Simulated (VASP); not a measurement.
# P (Cmce) in VASP: notebook

Runs on P. Level: PBEsol. Tasks: single point.

Program: VASP 6.6.1. These are calculated values, not measurements. Logs are shortened: lines on timing, memory, paths and dates and some standing lists are left out, and cuts for length are marked.

## 1. The cell of the first run

It takes space group Cmce (No. 64, orthorhombic). Conventional cell: a = 3.317 Å, b = 10.291 Å, c = 4.197 Å, α = 90.00°, β = 90.00°, γ = 90.00°. P (site symmetry m) has 5 P at 1.96 to 2.71 Å within 2.8 Å.

## 2. Single point, PBEsol (atoms displaced along a vibrational mode)

File INCAR:

```
ALGO = Normal ; EDIFF = 1E-7
ENCUT = 520 ; GGA = PS
ISIF = 2 ; ISMEAR = 0
LASPH = True ; LCHARG = False
LREAL = False ; LWAVE = False
NBANDS = 18 ; NELM = 100
PREC = Accurate ; SIGMA = 0.15
```

File KPOINTS:

```
k-points
0
Gamma
  16 16 12
```

File POSCAR:

```
P
1.0
    1.6587070759     -5.1453559977      0.0000000000
    1.6587070759      5.1453559977      0.0000000000
    0.0000000000      0.0000000000      4.1971725448
P
4
Direct
    0.0949994535      0.9050005465      0.9940083787
    0.5949994535      0.4050005465      0.5059916213
    0.9050005465      0.0949994535      0.0059916213
    0.4050005465      0.5949994535      0.4940083787
```

Potentials or basis: VASP PAW PBE potentials, release 64 (P).

Started as:

```console
cat potpaw_PBE.64/P/POTCAR > POTCAR
mpirun -np 1 vasp_std > vasp.out
```

OUTCAR:

```text
EDIFF = 1E-7
   ENCUT = 520
   GGA = PS
   ISIF = 2
   ISMEAR = 0
   LASPH = True
   LREAL = False
   NELM = 100
   PREC = Accurate

 ion  position               nearest neighbor table
   1  0.095  0.905  0.994-   3 1.96   2 2.64   2 2.64   2 2.71   2 2.71
   2  0.595  0.405  0.506-   4 1.96   1 2.64   1 2.64   1 2.71   1 2.71
   3  0.905  0.095  0.006-   1 1.96   4 2.64   4 2.64   4 2.71   4 2.71
   4  0.405  0.595  0.494-   2 1.96   3 2.64   3 2.64   3 2.71   3 2.71

  LATTYP: Found a base centered orthorhombic cell.
 ALAT       =     3.3174141518
 B/A-ratio  =     3.1020281233
 C/A-ratio  =     1.2651940194

  Lattice vectors:

 A1 = (   1.6587070759,  -5.1453559977,   0.0000000000)
 A2 = (   1.6587070759,   5.1453559977,   0.0000000000)
 A3 = (   0.0000000000,   0.0000000000,   4.1971725448)

Analysis of symmetry for initial positions (statically):
=====================================================================
 Subroutine PRICEL returns:
 Original cell was already a primitive cell.

 Routine SETGRP: Setting up the symmetry group for a
 base centered orthorhombic supercell.

 Subroutine GETGRP returns: Found  8 space group operations
 (whereof  4 operations were pure point group operations)
 out of a pool of  8 trial point group operations.

The static configuration has the point symmetry C_2h.
 The point group associated with its full space group is D_2h.

Analysis of symmetry for dynamics (positions and initial velocities):
=====================================================================
 Subroutine PRICEL returns:
 Original cell was already a primitive cell.

 Routine SETGRP: Setting up the symmetry group for a
 base centered orthorhombic supercell.

 Subroutine GETGRP returns: Found  8 space group operations
 (whereof  4 operations were pure point group operations)
 out of a pool of  8 trial point group operations.

The dynamic configuration has the point symmetry C_2h.
 The point group associated with its full space group is D_2h.

 Subroutine INISYM returns: Found  8 space group operations
 (whereof  4 operations are pure point group operations),
 and found     1 'primitive' translations

----------------------------------------------------------------------------------------

                                     Primitive cell

  volume of cell :      71.6427

  direct lattice vectors                    reciprocal lattice vectors
     1.658707076 -5.145355998  0.000000000     0.301439602 -0.097175006  0.000000000
     1.658707076  5.145355998  0.000000000     0.301439602  0.097175006  0.000000000
     0.000000000  0.000000000  4.197172545     0.000000000  0.000000000  0.238255633

  length of vectors
     5.406107426  5.406107426  4.197172545     0.316715669  0.316715669  0.238255633

  position of ions in fractional coordinates (direct lattice)
     0.094999454  0.905000546  0.994008379
     0.594999454  0.405000546  0.505991621
     0.905000546  0.094999454  0.005991621
     0.405000546  0.594999454  0.494008379

  ion indices of the primitive-cell ions
   primitive index   ion index
                 1           1
                 2           2
                 3           3
                 4           4

----------------------------------------------------------------------------------------

 KPOINTS: k-points

Automatic generation of k-mesh.
 Grid dimensions read from file:
 generate k-points for:   16   16   12

 Generating k-lattice:

  Cartesian coordinates                     Fractional coordinates (reciprocal lattice)
     0.018839975 -0.006073438  0.000000000     0.062500000  0.000000000  0.000000000
     0.018839975  0.006073438  0.000000000     0.000000000  0.062500000  0.000000000
     0.000000000  0.000000000  0.019854636     0.000000000  0.000000000  0.083333333

  Length of vectors
     0.019794729  0.019794729  0.019854636

  Shift w.r.t. Gamma in fractional coordinates (k-lattice)
     0.000000000  0.000000000  0.000000000

 Subroutine IBZKPT returns following result:
 ===========================================

 Found    511 irreducible k-points:

 Following reciprocal coordinates:
            Coordinates               Weight
  0.000000  0.000000  0.000000      1.000000
  0.062500  0.000000  0.000000      4.000000
  0.125000  0.000000  0.000000      4.000000
  0.187500  0.000000  0.000000      4.000000
  0.250000  0.000000  0.000000      4.000000
  0.312500 -0.000000  0.000000      4.000000
[... 16 lines left out ...]
 -0.125000  0.062500  0.000000      4.000000
 -0.062500  0.062500  0.000000      2.000000
 [... further k-points ...]
   k-points           NKPTS =    511   k-points in BZ     NKDIM =    511   number of bands    NBANDS=     18
   number of dos      NEDOS =    301   number of ions     NIONS =      4
   total plane-waves  NPLWV =  51200
   dimension x,y,z NGX =    40 NGY =   40 NGZ =   32
   dimension x,y,z NGXF=    80 NGYF=   80 NGZF=   64
   ions per type =               4
   NGX,Y,Z   is equivalent  to a cutoff of  12.30, 12.30, 12.67 a.u.
   NGXF,Y,Z  is equivalent  to a cutoff of  24.60, 24.60, 25.35 a.u.
 SYSTEM =  unknown system
   PREC   = accura    normal or accurate (medium, high low for compatibility)
   ISTART =      0    job   : 0-new  1-cont  2-samecut
   ICHARG =      2    charge: 1-file 2-atom 10-const
   ISPIN  =      1    spin polarized calculation?
   LNONCOLLINEAR =      F non collinear calculations
   LSORBIT =      F    spin-orbit coupling
   LASPH  =      T    aspherical Exc in radial PAW
   ENCUT  =  520.0 eV  38.22 Ry    6.18 a.u.  10.05 10.05  7.80*2*pi/ulx,y,z
   NELM   =    100;   NELMIN=  2; NELMDL= -5     # of ELM steps
   EDIFF  = 0.1E-06   stopping-criterion for ELM
   LREAL  =      F    real-space projection
   EDIFFG = 0.1E-05   stopping-criterion for IOM
   NSW    =      0    number of steps for IOM
   IBRION =     -1    ionic relax: 0-MD 1-quasi-New 2-CG
   NFREE  =      0    steps in history (QN), initial steepest desc. (CG)
   ISIF   =      2    stress and relaxation
   ISYM   =      2    0-nonsym 1-usesym 2-fastsym
   POTIM  = 0.5000    time-step for ionic-motion
   TEBEG  =    0.0;   TEEND  =   0.0 temperature during run
   PSTRESS=    0.0 pullay stress
   NELECT =      20.0000    total number of electrons
   NUPDOWN=      -1.0000    fix difference up-down
   EMIN   =  10.00;   EMAX   =-10.00  energy-range for DOS
   EFERMI =   0.00;   METHOD = LEGACY
   ISMEAR =     0;   SIGMA  =   0.15  broadening in eV -4-tet -1-fermi 0-gaus
   EFERMI_NEDOS =   21; number of points for ismear=-14 and -15
   IALGO  =     38    algorithm
   IMIX   =      4    mixing-type and parameters
     AMIX     =   0.40;   BMIX     =  1.00
     AMIX_MAG =   1.60;   BMIX_MAG =  1.00
  volume/ion in A,a.u.               =      17.91       120.87
  Fermi-wavevector in a.u.,A,eV,Ry     =   1.069944  2.021900 15.575665  1.144779
  Thomas-Fermi vector in A             =   2.205638
   LORBIT       =      0    0 simple, 1 ext, 2 COOP (PROOUT), +10 PAW based schemes
   GGA     = PS    functional components
   LHFCALC =     F    Hartree Fock is set to
   AEXX    =    0.0000 exact exchange contribution
   IVDW    =     0    specifies the selected vdW correction
   LEPSILON=     F    determine dielectric tensor
   LRPA    =     F    only Hartree local field effects (RPA)
 non-spin polarized calculation
 Gauss-broadening in eV      SIGMA  =   0.15
  energy-cutoff  :      520.00
  volume of cell :       71.64
 maximum number of plane-waves:      1948
   NGX = 21   NGY = 21   NGZ = 15

 number of electron      19.9999999 magnetization

 Free energy of the ion-electron system (eV)
  ---------------------------------------------------
  ext. energy  EPLUGINS =         0.00000000
  ---------------------------------------------------
  free energy    TOTEN  =       -21.06632984 eV

  energy without entropy =      -21.04839151  energy(sigma->0) =      -21.05736068

 E-fermi :   6.5056     XC(G=0): -10.3201

 val. band max:        6.5028548488   @ k =   0.3750   0.1875   0.2500
 cond. band min:       6.5069516511   @ k =  -0.1875   0.1875   0.3333
 fundamental gap:      0.0040968023
 Fermi energy:         6.5056314805

 k-point     1 :       0.0000    0.0000    0.0000
  band No.  band energies     occupation
      1      -9.1664      2.00000
      2      -3.8491      2.00000
      3      -3.6531      2.00000
      4       0.0389      2.00000
      5       0.2386      2.00000
      6       2.7083      2.00000
[... 10 lines left out ...]
     17      12.5396      0.00000
     18      12.7721      0.00000

 k-point     2 :       0.0625    0.0000    0.0000
  band No.  band energies     occupation
      1      -9.1216      2.00000
      2      -3.8789      2.00000
      3      -3.6209      2.00000
      4       0.0868      2.00000
      5       0.3017      2.00000
      6       2.6167      2.00000
[... 10 lines left out ...]
     17      12.6239      0.00000
     18      13.2522      0.00000

 k-point     3 :       0.1250    0.0000    0.0000
  band No.  band energies     occupation
      1      -8.9877      2.00000
      2      -3.9770      2.00000
      3      -3.5232      2.00000
      4       0.2313      2.00000
      5       0.4874      2.00000
      6       2.3300      2.00000
[... 10 lines left out ...]
     17      12.5948      0.00000
     18      13.1347      0.00000

 k-point     4 :       0.1875    0.0000    0.0000
  band No.  band energies     occupation
      1      -8.7665      2.00000
      2      -4.1663      2.00000
      3      -3.3573      2.00000
      4       0.4729      2.00000
      5       0.7850      2.00000
      6       1.8491      2.00000
[... 375 lines left out ...]
      4       0.2480      2.00000
      5       0.7398      2.00000
      6       2.2546      2.00000
[... 10 lines left out ...]
     17      12.3459      0.00000
     18      13.2563      0.00000

 k-point    23 :      -0.1250    0.0625    0.0000
  band No.  band energies     occupation
      1      -9.1096      2.00000
      2      -3.8744      2.00000
      3      -3.7210      2.00000
      4       0.0965      2.00000
      5       0.4803      2.00000
      6       2.5462      2.00000
[... 10 lines left out ...]
     17      12.4973      0.00000
     18      13.2929      0.00000

 k-point    24 :      -0.0625    0.0625    0.0000
  band No.  band energies     occupation
      1      -9.1604      2.00000
      2      -3.8467      2.00000
      3      -3.7055      2.00000
      4       0.0428      2.00000
      5       0.3315      2.00000
      6       2.6682      2.00000
[... 10 lines left out ...]
     17      12.4381      0.00000
     18      13.2722      0.00000

 [... further k-points ...]

------------------------ aborting loop because EDIFF is reached ----------------------------------------

  FORCE on cell =-STRESS in cart. coord.  units (eV):
  Direction    XX          YY          ZZ          XY          YZ          ZX
  --------------------------------------------------------------------------------------
  -------------------------------------------------------------------------------------
  Total       -2.3007609     14.7938176     -5.1540401      0.0000000      0.0000000      0.0000000
  in kB      -51.4529312    330.8406756   -115.2620741      0.0000000      0.0000000      0.0000000
  external PRESSURE =      54.7085568 kB  Pullay stress =       0.0000000 kB

 VOLUME and BASIS-vectors are now :
 -----------------------------------------------------------------------------
  energy-cutoff  :      520.00
  volume of cell :       71.64
      direct lattice vectors                 reciprocal lattice vectors
     1.658707076 -5.145355998  0.000000000     0.301439602 -0.097175006  0.000000000
     1.658707076  5.145355998  0.000000000     0.301439602  0.097175006  0.000000000
     0.000000000  0.000000000  4.197172545     0.000000000  0.000000000  0.238255633

 POSITION                                       TOTAL-FORCE (eV/Angst)
 -----------------------------------------------------------------------------------
      1.65871      4.16774      4.17202         0.000000     -4.008654     -0.334214
      1.65871     -0.97761      2.12373         0.000000     -4.008654      0.334214
      1.65871     -4.16774      0.02515         0.000000      4.008654      0.334214
      1.65871      0.97761      2.07344         0.000000      4.008654     -0.334214
 -----------------------------------------------------------------------------------
    total drift:                               -0.000000      0.000000      0.000000

  FREE ENERGIE OF THE ION-ELECTRON SYSTEM (eV)
  ---------------------------------------------------
  free  energy   TOTEN  =       -21.0663298425 eV

  energy  without entropy=      -21.0483915142  energy(sigma->0) =      -21.05736068
```

Run time: 5.1 min. Hardware: 1 thread of Intel Xeon 6975P-C (Granite Rapids), shared host; peak memory 0.55 GiB.

Results:

```yaml
Free_energy: -21.0663 eV
Pressure: 5.5 GPa
Largest_force: 4.023 eV/Å
Band_gap_on_the_k_mesh: zero (bands 10 and 11 overlap by 2.33 eV)
```

Forces in eV/Å, atoms in the order of the input:
```
P    0.000 -4.009 -0.334
P    0.000 -4.009  0.334
P    0.000  4.009  0.334
P    0.000  4.009 -0.334
```

Levels at points of the mesh, in eV from the Fermi level:
| k point | band 6 | band 7 | band 8 | band 9 | band 10 | band 11 | band 12 | band 13 | band 14 | band 15 |
| --- | --- | --- | --- | --- | --- | --- | --- | --- | --- | --- |
| (0.00, 0.00, 0.00) | -3.80 | -3.04 | -2.21 | -1.26 | 0.33 | 2.44 | 2.87 | 3.66 | 4.34 | 5.58 |
| (0.50, 0.00, 0.00) | -4.12 | -3.39 | -3.39 | -2.15 | -2.15 | 0.37 | 0.37 | 0.82 | 0.82 | 5.16 |
| (0.50, 0.50, 0.00) | -3.77 | -3.21 | -2.91 | 0.16 | 0.95 | 1.03 | 2.32 | 2.41 | 3.57 | 6.39 |
| (0.00, 0.00, 0.50) | -4.77 | -1.26 | -1.26 | -1.03 | -1.03 | 2.13 | 2.13 | 2.97 | 2.97 | 6.66 |
| (0.50, 0.00, 0.50) | -6.95 | -3.98 | -3.98 | -2.15 | -2.15 | 3.31 | 3.31 | 3.51 | 3.51 | 7.01 |
| (0.50, 0.50, 0.50) | -2.93 | -1.42 | -1.42 | -0.54 | -0.54 | 2.48 | 2.48 | 2.72 | 2.72 | 4.04 |

Caveat: the cell differs from its parent crystal (atoms displaced along a vibrational mode); the stress differs along the axes, from -12 to 33 GPa; the PAW data sets were made with another functional, which shifts forces and pressure a little.

## 3. Single point, PBEsol (atoms displaced along a vibrational mode)

File INCAR:

```
PREC     = Accurate       # precision mode
ENCUT    = 520            # plane-wave cutoff, eV
EDIFF    = 1E-6           # SCF threshold, eV
ISMEAR   = 0              # smearing method
SIGMA    = 0.15           # smearing width, eV
LREAL    = False          # projectors in reciprocal space
LASPH    = True           # aspherical terms in the spheres
NELM     = 100            # most SCF steps
ALGO     = Normal         # electronic algorithm
ISIF     = 2              # what is computed and relaxed
LWAVE    = False          # write WAVECAR
LCHARG   = True           # write CHGCAR
GGA      = PS             # functional
LELF     = True           # ELF
LVHAR    = True         
NBANDS   = 18             # bands
```

File KPOINTS:

```
regular mesh
0
Gamma
  16 16 12
```

File POSCAR:

```
P
1.0
    1.6587070759     -5.1453559977      0.0000000000
    1.6587070759      5.1453559977      0.0000000000
    0.0000000000      0.0000000000      4.1971725448
P
4
Direct
    0.0962848357      0.9037151643      0.9856480728
    0.5962848357      0.4037151643      0.5143519272
    0.9037151643      0.0962848357      0.0143519272
    0.4037151643      0.5962848357      0.4856480728
```

Potentials or basis: VASP PAW PBE potentials, release 64 (P).

Started as:

```console
cat potpaw_PBE.64/P/POTCAR > POTCAR
mpirun -np 1 vasp_std > vasp.out
```

Wall time 8.9 min (1 thread of Intel Xeon (Emerald Rapids), shared host); peak memory 0.55 GiB.

Results (log left out):

- Free energy: -21.3345 eV
- Pressure: 3.4 GPa
- Largest force: 3.365 eV/Å
- Band gap on the k mesh: zero (bands 10 and 11 overlap by 2.04 eV)

Forces in eV/Å, atoms in the order of the input:
```
P    0.000 -3.282 -0.742
P    0.000 -3.282  0.742
P    0.000  3.282  0.742
P    0.000  3.282 -0.742
```

Stress tensor (GPa, compression positive):
```
 -4.83   0.00   0.00
  0.00  27.11   0.00
  0.00   0.00 -12.15
```

Levels at points of the mesh, in eV from the Fermi level:
```tsv
k point	band 6	band 7	band 8	band 9	band 10	band 11	band 12	band 13	band 14	band 15
(0.00, 0.00, 0.00)	-3.85	-2.99	-2.27	-1.27	0.17	2.57	2.85	3.71	4.14	5.54
(0.50, 0.00, 0.00)	-4.10	-3.31	-3.31	-2.17	-2.17	0.35	0.35	0.79	0.79	5.02
(0.50, 0.50, 0.00)	-3.93	-3.17	-2.79	0.19	0.79	0.88	2.38	2.43	3.64	6.34
(0.00, 0.00, 0.50)	-4.78	-1.23	-1.23	-0.96	-0.96	2.08	2.08	2.88	2.88	6.69
(0.50, 0.00, 0.50)	-6.81	-4.12	-4.12	-2.11	-2.11	3.31	3.31	3.53	3.53	6.89
(0.50, 0.50, 0.50)	-2.85	-1.40	-1.40	-0.51	-0.51	2.37	2.37	2.68	2.68	3.91
```

Caveat: the cell differs from its parent crystal (atoms displaced along a vibrational mode); the stress differs along the axes, from -12 to 27 GPa; the PAW data sets were made with another functional, which shifts forces and pressure a little.
